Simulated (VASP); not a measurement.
A run of VASP 6.6.1 is set up as follows.

INCAR

```
ALGO = Normal
EDIFF = 1E-7
EDIFFG = -0.01
ENCUT = 820
GGA = PS
GGA_COMPAT = F
IBRION = 2
ISIF = 3
ISMEAR = -1
IVDW = 12
LASPH = T
LCHARG = F
LREAL = F
LWAVE = F
NELM = 120
NELMIN = 4
NSW = 80
PREC = Accurate
SIGMA = 0.15
```

KPOINTS

```
k-points
0
Gamma
  6 6 6
```

POSCAR

```
CdCu3
1.0
    3.8257010000      0.0000000000      0.0000000000
    0.0000000000      3.8257010000      0.0000000000
    0.0000000000      0.0000000000      3.8257010000
Cd Cu
1 3
Direct
    0.0000000000      0.0000000000      0.0000000000
    0.0000000000      0.5000000000      0.5000000000
    0.5000000000      0.0000000000      0.5000000000
    0.5000000000      0.5000000000      0.0000000000
```

Potentials or basis: VASP PAW PBE potentials, release 64 (Cd_sv_GW, Cu_sv_GW).

Run with:

```sh
$ cat potpaw_PBE.64/Cd_sv_GW/POTCAR potpaw_PBE.64/Cu_sv_GW/POTCAR > POTCAR
$ mpirun -np 1 vasp_std > vasp.out
```

What does it give for the space group after relaxing (to 0.1 Å)?

Pm-3m (No. 221).

What does it give for the dispersion energy per atom?

-0.539 eV.

Estimate the relaxed cell.

a = 3.701 Å, b = 3.701 Å, c = 3.701 Å, α = 90.00°, β = 90.00°, γ = 90.00°.

Estimate the relaxed volume.

12.67 Å³/atom.

Final structure:
```
Cd Cu
1.0
     3.70084    0.00000    0.00000
     0.00000    3.70084    0.00000
     0.00000    0.00000    3.70084
Cd Cu
1 3
Direct
  0.00000 0.00000 0.00000
  0.00000 0.50000 0.50000
  0.50000 0.00000 0.50000
  0.50000 0.50000 0.00000
```

Caveat: the PAW data sets were made with another functional, which shifts forces and pressure a little.

Time and hardware: the PBEsol+D3(BJ) cell relaxation behind this (4 atoms in its input) took 8.8 min of wall time on one MPI rank of Intel Xeon Platinum 8488C (Sapphire Rapids). The host was shared with other jobs.
